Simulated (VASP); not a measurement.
A run of VASP 6.6.1 is set up as follows.

File INCAR:

```
PREC = Accurate
ENCUT = 500
EDIFF = 1E-6
ISMEAR = 1
SIGMA = 0.1
LREAL = F
LASPH = T
NELM = 120
ALGO = Normal
ISIF = 2
LWAVE = F
LCHARG = T
GGA = PS
LELF = T
LVHAR = T
NBANDS = 28
GGA_COMPAT = F
```

KPOINTS

```
Automatic mesh
0
Gamma
  5 5 5
```

The input POSCAR:

```
NaGeS3
1.0
    4.7174275472      0.0000000000      0.0000000000
    0.0000000000      4.7174275472      0.0000000000
    0.0000000000      0.0000000000      4.7174275472
Na Ge S
1 1 3
Direct
    0.0000000000      0.0000000000      0.0000000000
    0.5000000000      0.5000000000      0.5000000000
    0.5000000000      0.5000000000      0.0000000000
    0.0000000000      0.5000000000      0.5000000000
    0.5000000000      0.0000000000      0.5000000000
```

Potentials or basis: VASP PAW PBE potentials, release 64 (Na_pv, Ge_d, S).

Command:

```sh
$ cat potpaw_PBE.64/Na_pv/POTCAR potpaw_PBE.64/Ge_d/POTCAR potpaw_PBE.64/S/POTCAR > POTCAR
$ mpirun -np 1 vasp_std > vasp.out
```

(1) Predict the band gap on the k mesh.

(2) What does it give for the pressure?

## Answers

(1) zero (an odd number of electrons rules out a gap without spin polarisation).

(2) 0.5 GPa.

Caveat: the PAW data sets were made with another functional, which shifts forces and pressure a little; an odd number of electrons without spin polarisation forces a metal; a magnetic or distorted state may lie lower.

Timing: the PBEsol single point behind this (5 atoms in its input) took 32 s of wall time on one MPI rank of Intel Xeon (Emerald Rapids). The host was shared with other jobs.
